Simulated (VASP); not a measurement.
## Sc: single point with PBEsol

The system is Sc.

```
Sc
1.0
     0.00000    1.92992    2.27050
     1.92992    0.00000    2.27050
     1.92992    1.92992    0.00000
Sc
1
Direct
  0.00000 0.00000 0.00000
```

This cell differs from its parent crystal: strain -0.1500 x Voigt [1, 1, 0, 0, 0, 0].

```yaml
Program: VASP 6.6.1
Task: single point
Functional: PBEsol
Potentials_or_basis: VASP PAW PBE potentials, release 64 (Sc_sv)
Cutoff: 520 eV
k_mesh: 18 × 18 × 18
Occupations: gaussian, width 0.15 eV
Spin: no spin polarisation
```

```yaml
Pressure: 29.6 GPa
Band_gap_on_the_k_mesh: zero (an odd number of electrons rules out a gap without spin polarisation)
```

Stress tensor (GPa, compression positive):
```
31.58  0.00  0.00
 0.00 31.58  0.00
 0.00  0.00 25.58
```

Levels at points of the mesh, in eV from the Fermi level:
```csv
k point,band 2,band 3,band 4,band 5,band 6,band 7,band 8,band 9
"(0.00, 0.00, 0.00)",-26.48,-26.42,-26.42,-5.57,1.04,2.74,2.74,2.98
"(0.50, 0.00, 0.00)",-27.83,-26.73,-26.45,-2.25,1.09,1.61,2.70,5.44
"(0.50, 0.50, 0.00)",-27.62,-26.68,-26.68,-2.42,-1.06,2.06,5.91,6.06
"(0.50, 0.00, 0.50)",-27.72,-27.23,-26.77,-2.55,-1.35,5.05,5.28,5.44
```

It took 47 s on 1 thread of Intel(R) Xeon(R) 6975P-C (Granite Rapids) (shared host), peak memory 0.2 GiB.

Caveat: the cell differs from its parent crystal (strain -0.1500 x Voigt [1, 1, 0, 0, 0, 0]); the stress differs along the axes, from 26 to 32 GPa; the PAW data sets were made with another functional, which shifts forces and pressure a little.
